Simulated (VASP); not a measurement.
Input of a VASP 6.6.1 run:

INCAR

```
ALGO     = Fast           # electronic algorithm
EDIFF    = 1E-6           # SCF threshold, eV
ENCUT    = 520            # plane-wave cutoff, eV
GGA      = PE             # functional
ISIF     = 2              # what is computed and relaxed
ISMEAR   = 0              # smearing method
LASPH    = T              # aspherical terms in the spheres
LCHARG   = F              # write CHGCAR
LREAL    = F              # projectors in reciprocal space
LWAVE    = F              # write WAVECAR
NBANDS   = 41             # bands
NELM     = 100            # most SCF steps
PREC     = Accurate       # precision mode
SIGMA    = 0.1            # smearing width, eV
```

File KPOINTS:

```
k-points
0
Gamma
  8 8 8
```

Contents of POSCAR:

```
CaSn4
1.0
    5.6809799430      0.0000000000      0.0000000000
    0.0000000000      5.6809799430      0.0000000000
    0.0000000000      0.0000000000      5.6809799430
Ca Sn
1 4
Direct
    0.0000000000      0.0000000000      0.0000000000
    0.5000000000      0.5000000000      0.5000000000
    0.0000000000      0.5000000000      0.5000000000
    0.5000000000      0.0000000000      0.5000000000
    0.5000000000      0.5000000000      0.0000000000
```

Potentials or basis: VASP PAW PBE potentials, release 64 (Ca_sv, Sn_d).

Run with:

```sh
$ cat potpaw_PBE.64/Ca_sv/POTCAR potpaw_PBE.64/Sn_d/POTCAR > POTCAR
$ mpirun -np 1 vasp_std > vasp.out
```

(1) What does it give for the pressure?

(2) What does it give for the band gap on the k mesh?

## Answers

(1) 0.0 GPa.

(2) zero (bands 33 and 34 overlap by 2.39 eV).

Caveat: spin-orbit coupling is left out, which moves the levels of the heavy elements.

Run time: the PBE single point behind this (5 atoms in its input) took 11 min (wall time) on one MPI rank of Intel Xeon 8481C. The host was shared, so the time is rough.
